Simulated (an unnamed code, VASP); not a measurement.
One calculation of Si5S, two programs

File INCAR:

```
SYSTEM = Si5S
PREC = Accurate
ENCUT = 600
EDIFF = 1E-6
ISMEAR = 0
SIGMA = 0.1
LREAL = .False.
LASPH = .True.
NELM = 60
ALGO = Normal
ISIF = 3
LWAVE = .False.
LCHARG = .False.
GGA = PE
IBRION = 2
NSW = 100
EDIFFG = -0.01
```

The input KPOINTS:

```
regular mesh
0
Gamma
  12 12 8
  0 0 0
```

Contents of POSCAR:

```
Si5S
1.0
    4.5996043706      0.0000000000      0.0000000000
   -2.2998021853      3.9833742323      0.0000000000
    0.0000000000      0.0000000000      4.9694301017
Si S
5 1
Direct
    0.3333333333      0.6666666667      0.5000000000
    0.6666666667      0.3333333333      0.5000000000
    0.3333333333      0.6666666667      0.0000000000
    0.6666666667      0.3333333333      0.0000000000
    0.0000000000      0.0000000000      0.0000000000
    0.0000000000      0.0000000000      0.5000000000
```

Input for the unnamed code:

```yaml
crystal:
  lattice:
    - [4.5996043706, 0.0, 0.0]
    - [-2.2998021853, 3.9833742323, 0.0]
    - [0.0, 0.0, 4.9694301017]
  atoms:
    - { symbol: Si, position: [0.3333333333, 0.6666666667, 0.5] }
    - { symbol: Si, position: [0.6666666667, 0.3333333333, 0.5] }
    - { symbol: Si, position: [0.3333333333, 0.6666666667, 0.0] }
    - { symbol: Si, position: [0.6666666667, 0.3333333333, 0.0] }
    - { symbol: Si, position: [0.0, 0.0, 0.0] }
    - { symbol: S, position: [0.0, 0.0, 0.5] }
basis:
  ecutwfc: 420
kpoints:
  mp_grid: { grid: [12, 12, 8] }
hamiltonian:
  xc: pbe
scf:
  occupations: { method: gaussian, width: 0.1 }
output:
  forces: true
  stress: true
  eigenvalues: true
relax:
  adjacent_minimum: "off"
  f_tol: 0.01
  max_steps: 80
  cell: { stress_tol: 0.05 }
```

Alike in both runs: task relaxation of cell and atoms; functional PBE; k mesh 12 × 12 × 8; occupations gaussian, width 0.1 eV; no spin polarisation.

|  | VASP | unnamed code |
| --- | --- | --- |
| version | VASP 6.6.1 | unnamed code |
| potentials or method | VASP PAW PBE potentials, release 64 (Si, S) | scalar-relativistic, plane waves, PAW |
| plane-wave cutoff (eV) | 600 | 420 |
| valence electrons in the cell | 26 | 26 |

|  | VASP | unnamed code | unnamed code less VASP |
| --- | --- | --- | --- |
| gap on the k mesh at the Fermi level, each at its own relaxed structure (eV) | none | none | - |
| relaxed volume (Å³/atom) | 15.31 | 15.33 | +0.019 |
| relaxed length of the cell vector where the two differ most in proportion (Å) | 4.652 | 4.654 | +0.0020 |

A gap of «none» marks a metal or a gap that the smearing closes.

Time and hardware:

|  | unnamed code | VASP |
| --- | --- | --- |
| wall time | 25 s | not given |
| run on | 1 thread | 1 core |
| processor | Intel Xeon 6975P-C (Granite Rapids) | Intel Xeon 6975P-C (Granite Rapids) |
| launch command | `dft run input.yaml --threads 1 --pin off --max-ram 2560MiB --backend cpu --events-out ev --progress --plain --runs-dir out` | `mpirun -np 1 vasp_std > vasp.out` |

Each time is that of a single run on a host shared with other jobs, which can slow it. The unnamed code's time covers its whole relaxation, of 5 steps. The unnamed code was a development build. These times show the scale of the cost.
